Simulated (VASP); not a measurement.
# Al: single point with LDA

The system is Al.

```xyz
2
Lattice="0.0000 2.9763 2.9763 2.9763 0.0000 2.9763 2.9763 2.9763 0.0000" Properties=species:S:1:pos:R:3 pbc="T T T"
Al   -0.7441   -0.7441   -0.7441
Al    0.7441    0.7441    0.7441
```

This isn't the form of Al at room conditions, which is fcc.

| Property | Result |
| --- | --- |
| Program | VASP 6.6.1 |
| Task | single point |
| Functional | LDA |
| Potentials or basis | VASP PAW LDA potentials, release 64 (Al) |
| Cutoff | 500 eV |
| k mesh | 12 × 12 × 12 |
| Occupations | fermi-dirac, width 0.08 eV |
| Spin | no spin polarisation |

The pressure is 0.0 GPa and the band gap on the k mesh is zero (bands 3 and 4 overlap by 3.64 eV).

Levels at points of the mesh, in eV from the Fermi level:
```
           k point  band 1  band 2  band 3  band 4  band 5  band 6  band 7  band 8
(0.00, 0.00, 0.00)   -8.03    2.20    2.20    2.20    4.04    4.04    4.04    5.50
(0.50, 0.00, 0.00)   -5.93   -3.94    1.15    1.15    3.35    4.45    4.45    7.61
(0.50, 0.50, 0.00)   -4.40   -4.40   -0.39   -0.39    2.09    2.09   10.84   10.84
```

It took 22 s on 1 thread of AMD EPYC (Zen 4) (shared host), peak memory 0.13 GiB.
